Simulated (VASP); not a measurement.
# YF5 (P6/mmm) in VASP: single point with PBE

Aim: the single point of YF5 with PBE.

Program: VASP 6.6.1. These are calculated values, not measurements. Logs are shortened: lines on timing, memory, paths and dates and some standing lists are left out, and cuts for length are marked.

**1. The cell of the first run**

Symmetry: P6/mmm, No. 191, hexagonal system. Conventional cell: a = 4.160 Å, b = 4.160 Å, c = 5.647 Å, α = 90.00°, β = 90.00°, γ = 120.00°. Y (site symmetry 6/mmm) has 14 F at 2.82 to 2.93 Å within 3.7 Å. F (site symmetry 3m) has 7 F at 2.30 to 2.66 Å and 3 Y at 2.93 Å within 3.0 Å. F (site symmetry 6/mmm) has 12 F at 2.66 Å and 2 Y at 2.82 Å within 3.5 Å.

The cell was generated, and may not be a known phase.

**2. Single point, PBE**

Input file INCAR:

```
SYSTEM = YF5
ALGO     = Normal         ! electronic algorithm
EDIFF    = 1E-6           ! SCF threshold, eV
ENCUT    = 600            ! plane-wave cutoff, eV
GGA      = PE             ! functional
GGA_COMPAT= .FALSE.      
ISIF     = 2              ! what is computed and relaxed
ISMEAR   = 0              ! smearing method
LASPH    = .TRUE.         ! aspherical terms in the spheres
LCHARG   = .FALSE.        ! write CHGCAR
LREAL    = .FALSE.        ! projectors in reciprocal space
LWAVE    = .FALSE.        ! write WAVECAR
NBANDS   = 32             ! bands
NELM     = 120            ! most SCF steps
PREC     = Accurate       ! precision mode
SIGMA    = 0.1            ! smearing width, eV
```

Input file KPOINTS:

```
k-points
0
G
  6 6 4
  0 0 0
```

Input file POSCAR:

```
YF5
1.0
    4.1597863100      0.0000000000      0.0000000000
   -2.0798931600      3.6024806200      0.0000000000
    0.0000000000      0.0000000000      5.6467051400
Y F
1 5
Direct
    0.0000000000      0.0000000000      0.5000000000
    0.6666666700      0.3333333300      0.7959949400
    0.0000000000      0.0000000000      0.0000000000
    0.6666666700      0.3333333300      0.2040050600
    0.3333333300      0.6666666700      0.2040050600
    0.3333333300      0.6666666700      0.7959949400
```

Potentials or basis: VASP PAW PBE potentials, release 64 (Y_sv, F).

Run with:

```sh
> cat potpaw_PBE.64/Y_sv/POTCAR potpaw_PBE.64/F/POTCAR > POTCAR
> mpirun -np 1 vasp_std > vasp.out
```

OUTCAR:

```text
SYSTEM = YF5
   EDIFF = 1E-6
   ENCUT = 600
   GGA = PE
   ISIF = 2
   ISMEAR = 0
   LASPH = .TRUE.
   LREAL = .FALSE.
   NELM = 120
   PREC = Accurate

 ion  position               nearest neighbor table
   1  0.000  0.000  0.500-   3 2.82   3 2.82   4 2.93   5 2.93   6 2.93   2 2.93   2 2.93   4 2.93
                             5 2.93   6 2.93   2 2.93   4 2.93   5 2.93   6 2.93
   2  0.667  0.333  0.796-   1 2.93   1 2.93   1 2.93
   3  0.000  0.000  0.000-   1 2.82   1 2.82
   4  0.667  0.333  0.204-   1 2.93   1 2.93   1 2.93
   5  0.333  0.667  0.204-   1 2.93   1 2.93   1 2.93
   6  0.333  0.667  0.796-   1 2.93   1 2.93   1 2.93

  LATTYP: Found a hexagonal cell.
 ALAT       =     4.1597863100
 C/A-ratio  =     1.3574507725

  Lattice vectors:

 A1 = (   4.1597863100,   0.0000000000,   0.0000000000)
 A2 = (  -2.0798931600,   3.6024806200,   0.0000000000)
 A3 = (   0.0000000000,   0.0000000000,   5.6467051400)

Analysis of symmetry for initial positions (statically):
=====================================================================
 Subroutine PRICEL returns:
 Original cell was already a primitive cell.

 Routine SETGRP: Setting up the symmetry group for a
 hexagonal supercell.

 Subroutine GETGRP returns: Found 24 space group operations
 (whereof 24 operations were pure point group operations)
 out of a pool of 24 trial point group operations.

The static configuration has the point symmetry D_6h.

Analysis of symmetry for dynamics (positions and initial velocities):
=====================================================================
 Subroutine PRICEL returns:
 Original cell was already a primitive cell.

 Routine SETGRP: Setting up the symmetry group for a
 hexagonal supercell.

 Subroutine GETGRP returns: Found 24 space group operations
 (whereof 24 operations were pure point group operations)
 out of a pool of 24 trial point group operations.

The dynamic configuration has the point symmetry D_6h.

 Subroutine INISYM returns: Found 24 space group operations
 (whereof 24 operations are pure point group operations),
 and found     1 'primitive' translations

----------------------------------------------------------------------------------------

                                     Primitive cell

  volume of cell :      84.6190

  direct lattice vectors                    reciprocal lattice vectors
     4.159786310  0.000000000  0.000000000     0.240396964  0.138793252  0.000000000
    -2.079893160  3.602480620  0.000000000     0.000000000  0.277586504  0.000000000
     0.000000000  0.000000000  5.646705140     0.000000000  0.000000000  0.177094425

  length of vectors
     4.159786310  4.159786314  5.646705140     0.277586504  0.277586504  0.177094425

  position of ions in fractional coordinates (direct lattice)
     0.000000000  0.000000000  0.500000000
     0.666666670  0.333333330  0.795994940
     0.000000000  0.000000000  0.000000000
     0.666666670  0.333333330  0.204005060
     0.333333330  0.666666670  0.204005060
     0.333333330  0.666666670  0.795994940

  ion indices of the primitive-cell ions
   primitive index   ion index
                 1           1
                 2           2
                 3           3
                 4           4
                 5           5
                 6           6

----------------------------------------------------------------------------------------

 KPOINTS: k-points

Automatic generation of k-mesh.
 Grid dimensions read from file:
 generate k-points for:    6    6    4

 Generating k-lattice:

  Cartesian coordinates                     Fractional coordinates (reciprocal lattice)
     0.040066161  0.023132209  0.000000000     0.166666667  0.000000000  0.000000000
     0.000000000  0.046264417  0.000000000     0.000000000  0.166666667  0.000000000
     0.000000000  0.000000000  0.044273606     0.000000000  0.000000000  0.250000000

  Length of vectors
     0.046264417  0.046264417  0.044273606

  Shift w.r.t. Gamma in fractional coordinates (k-lattice)
     0.000000000  0.000000000  0.000000000

 Subroutine IBZKPT returns following result:
 ===========================================

 Found     21 irreducible k-points:

 Following reciprocal coordinates:
            Coordinates               Weight
  0.000000  0.000000  0.000000      1.000000
  0.166667 -0.000000  0.000000      6.000000
  0.333333 -0.000000  0.000000      6.000000
  0.500000  0.000000  0.000000      3.000000
  0.166667  0.166667  0.000000      6.000000
  0.333333  0.166667  0.000000     12.000000
[... 13 lines left out ...]
  0.333333  0.166667  0.500000     12.000000
  0.333333  0.333333  0.500000      2.000000
   k-points           NKPTS =     21   k-points in BZ     NKDIM =     21   number of bands    NBANDS=     32
   number of dos      NEDOS =    301   number of ions     NIONS =      6
   total plane-waves  NPLWV =  62208
   dimension x,y,z NGX =    36 NGY =   36 NGZ =   48
   dimension x,y,z NGXF=    72 NGYF=   72 NGZF=   96
   ions per type =               1   5
   NGX,Y,Z   is equivalent  to a cutoff of  14.39, 14.39, 14.13 a.u.
   NGXF,Y,Z  is equivalent  to a cutoff of  28.77, 28.77, 28.26 a.u.
 SYSTEM =  YF5
   PREC   = accura    normal or accurate (medium, high low for compatibility)
   ISTART =      0    job   : 0-new  1-cont  2-samecut
   ICHARG =      2    charge: 1-file 2-atom 10-const
   ISPIN  =      1    spin polarized calculation?
   LNONCOLLINEAR =      F non collinear calculations
   LSORBIT =      F    spin-orbit coupling
   LASPH  =      T    aspherical Exc in radial PAW
   ENCUT  =  600.0 eV  44.10 Ry    6.64 a.u.   8.31  8.31 11.28*2*pi/ulx,y,z
   NELM   =    120;   NELMIN=  2; NELMDL= -5     # of ELM steps
   EDIFF  = 0.1E-05   stopping-criterion for ELM
   LREAL  =      F    real-space projection
   EDIFFG = 0.1E-04   stopping-criterion for IOM
   NSW    =      0    number of steps for IOM
   IBRION =     -1    ionic relax: 0-MD 1-quasi-New 2-CG
   NFREE  =      0    steps in history (QN), initial steepest desc. (CG)
   ISIF   =      2    stress and relaxation
   ISYM   =      2    0-nonsym 1-usesym 2-fastsym
   POTIM  = 0.5000    time-step for ionic-motion
   TEBEG  =    0.0;   TEEND  =   0.0 temperature during run
   PSTRESS=    0.0 pullay stress
   NELECT =      46.0000    total number of electrons
   NUPDOWN=      -1.0000    fix difference up-down
   EMIN   =  10.00;   EMAX   =-10.00  energy-range for DOS
   EFERMI =   0.00;   METHOD = LEGACY
   ISMEAR =     0;   SIGMA  =   0.10  broadening in eV -4-tet -1-fermi 0-gaus
   EFERMI_NEDOS =   21; number of points for ismear=-14 and -15
   IALGO  =     38    algorithm
   IMIX   =      4    mixing-type and parameters
     AMIX     =   0.40;   BMIX     =  1.00
     AMIX_MAG =   1.60;   BMIX_MAG =  1.00
  volume/ion in A,a.u.               =      14.10        95.17
  Fermi-wavevector in a.u.,A,eV,Ry     =   1.336098  2.524858 24.288532  1.785157
  Thomas-Fermi vector in A             =   2.464751
   LORBIT       =      0    0 simple, 1 ext, 2 COOP (PROOUT), +10 PAW based schemes
   GGA     = PE    functional components
   LHFCALC =     F    Hartree Fock is set to
   AEXX    =    0.0000 exact exchange contribution
   IVDW    =     0    specifies the selected vdW correction
   LEPSILON=     F    determine dielectric tensor
   LRPA    =     F    only Hartree local field effects (RPA)
 non-spin polarized calculation
 Gauss-broadening in eV      SIGMA  =   0.10
  energy-cutoff  :      600.00
  volume of cell :       84.62
 maximum number of plane-waves:      2854
 NGX is ok and might be reduce to    36

 number of electron      46.0000018 magnetization

 Free energy of the ion-electron system (eV)
  ---------------------------------------------------
  ext. energy  EPLUGINS =         0.00000000
  ---------------------------------------------------
  free energy    TOTEN  =       -24.65861445 eV

  energy without entropy =      -24.58860543  energy(sigma->0) =      -24.62360994

 E-fermi :  -1.2544     XC(G=0):  -9.5789

 val. band max:       -1.2721348817   @ k =   0.3333   0.1667   0.5000
 cond. band min:      -1.2501327661   @ k =   0.3333  -0.0000   0.0000
 fundamental gap:      0.0220021156
 Fermi energy:        -1.2543720248

 k-point     1 :       0.0000    0.0000    0.0000
  band No.  band energies     occupation
      1     -44.3333      2.00000
      2     -24.0975      2.00000
      3     -24.0975      2.00000
      4     -23.9820      2.00000
      5     -22.0656      2.00000
      6     -21.4354      2.00000
[... 24 lines left out ...]
     31      10.7338      0.00000
     32      13.2167      0.00000

 k-point     2 :       0.1667   -0.0000    0.0000
  band No.  band energies     occupation
      1     -44.3321      2.00000
      2     -24.1289      2.00000
      3     -24.1020      2.00000
      4     -23.9684      2.00000
      5     -21.9707      2.00000
      6     -21.3991      2.00000
[... 24 lines left out ...]
     31      11.1538      0.00000
     32      11.5766      0.00000

 k-point     3 :       0.3333   -0.0000    0.0000
  band No.  band energies     occupation
      1     -44.3297      2.00000
      2     -24.1877      2.00000
      3     -24.1111      2.00000
      4     -23.9416      2.00000
      5     -21.7365      2.00000
      6     -21.2953      2.00000
[... 24 lines left out ...]
     31       8.6456      0.00000
     32      11.1085      0.00000

 k-point     4 :       0.5000    0.0000    0.0000
  band No.  band energies     occupation
      1     -44.3285      2.00000
      2     -24.2152      2.00000
      3     -24.1157      2.00000
      4     -23.9283      2.00000
      5     -21.5322      2.00000
      6     -21.3030      2.00000
[... 24 lines left out ...]
     31       6.3671      0.00000
     32      10.3358      0.00000

 k-point     5 :       0.1667    0.1667    0.0000
  band No.  band energies     occupation
      1     -44.3303      2.00000
      2     -24.1674      2.00000
      3     -24.1149      2.00000
      4     -23.9484      2.00000
      5     -21.8070      2.00000
      6     -21.3262      2.00000
[... 479 lines left out ...]
     31       6.7405      0.00000
     32      10.4268      0.00000

 k-point    19 :       0.1667    0.1667    0.5000
  band No.  band energies     occupation
      1     -44.3303      2.00000
      2     -24.1641      2.00000
      3     -24.1146      2.00000
      4     -23.9758      2.00000
      5     -21.7528      2.00000
      6     -21.3648      2.00000
[... 24 lines left out ...]
     31       9.7416      0.00000
     32      10.3740      0.00000

 k-point    20 :       0.3333    0.1667    0.5000
  band No.  band energies     occupation
      1     -44.3285      2.00000
      2     -24.1948      2.00000
      3     -24.1315      2.00000
      4     -23.9505      2.00000
      5     -21.5754      2.00000
      6     -21.2283      2.00000
[... 24 lines left out ...]
     31       7.7579      0.00000
     32       9.9535      0.00000

 k-point    21 :       0.3333    0.3333    0.5000
  band No.  band energies     occupation
      1     -44.3279      2.00000
      2     -24.1709      2.00000
      3     -24.1709      2.00000
      4     -23.9427      2.00000
      5     -21.3968      2.00000
      6     -21.3968      2.00000
[... 24 lines left out ...]
     31       8.2823      0.00000
     32       8.2823      0.00000

------------------------ aborting loop because EDIFF is reached ----------------------------------------

  FORCE on cell =-STRESS in cart. coord.  units (eV):
  Direction    XX          YY          ZZ          XY          YZ          ZX
  --------------------------------------------------------------------------------------
  -------------------------------------------------------------------------------------
  Total       -3.3950878     -3.3950878    -16.2327751      0.0000000      0.0000000      0.0000000
  in kB      -64.2826554    -64.2826555   -307.3516653      0.0000001      0.0000000      0.0000000
  external PRESSURE =    -145.3056587 kB  Pullay stress =       0.0000000 kB

 VOLUME and BASIS-vectors are now :
 -----------------------------------------------------------------------------
  energy-cutoff  :      600.00
  volume of cell :       84.62
      direct lattice vectors                 reciprocal lattice vectors
     4.159786310  0.000000000  0.000000000     0.240396964  0.138793252  0.000000000
    -2.079893160  3.602480620  0.000000000     0.000000000  0.277586504  0.000000000
     0.000000000  0.000000000  5.646705140     0.000000000  0.000000000  0.177094425

 POSITION                                       TOTAL-FORCE (eV/Angst)
 -----------------------------------------------------------------------------------
      0.00000      0.00000      2.82335        -0.000000      0.000000      0.000000
      2.07989      1.20083      4.49475        -0.000000      0.000000     -2.754682
      0.00000      0.00000      0.00000        -0.000000      0.000000      0.000000
      2.07989      1.20083      1.15196        -0.000000      0.000000      2.754682
     -0.00000      2.40165      1.15196         0.000000      0.000000      2.754682
     -0.00000      2.40165      4.49475         0.000000     -0.000000     -2.754682
 -----------------------------------------------------------------------------------
    total drift:                                0.000000      0.000000      0.000000

  FREE ENERGIE OF THE ION-ELECTRON SYSTEM (eV)
  ---------------------------------------------------
  free  energy   TOTEN  =       -24.6586144451 eV

  energy  without entropy=      -24.5886054317  energy(sigma->0) =      -24.62360994
```

Run time: 2.2 min. Hardware: 1 thread of Intel Xeon 8481C, shared host; peak memory 0.28 GiB.

What came out:

| Quantity | Value |
| --- | --- |
| Free energy | -24.6586 eV |
| Pressure | -14.5 GPa |
| Largest force | 2.755 eV/Å |
| Band gap on the k mesh | zero (bands 23 and 24 overlap by 0.31 eV) |

Forces in eV/Å, atoms in the order of the input:
```
Y    0.000  0.000  0.000
F    0.000  0.000 -2.755
F    0.000  0.000  0.000
F    0.000  0.000  2.755
F    0.000  0.000  2.755
F    0.000  0.000 -2.755
```

Stress tensor (GPa, compression positive):
```
 -6.43   0.00   0.00
  0.00  -6.43   0.00
  0.00   0.00 -30.74
```

Caveat: the stress differs along the axes, from -31 to -6 GPa; forces of over 1 eV/Å act on the atoms, so gaps and moduli don't describe the material at rest.

The gap in the log of VASP goes by the Fermi energy; the results here count the filled bands.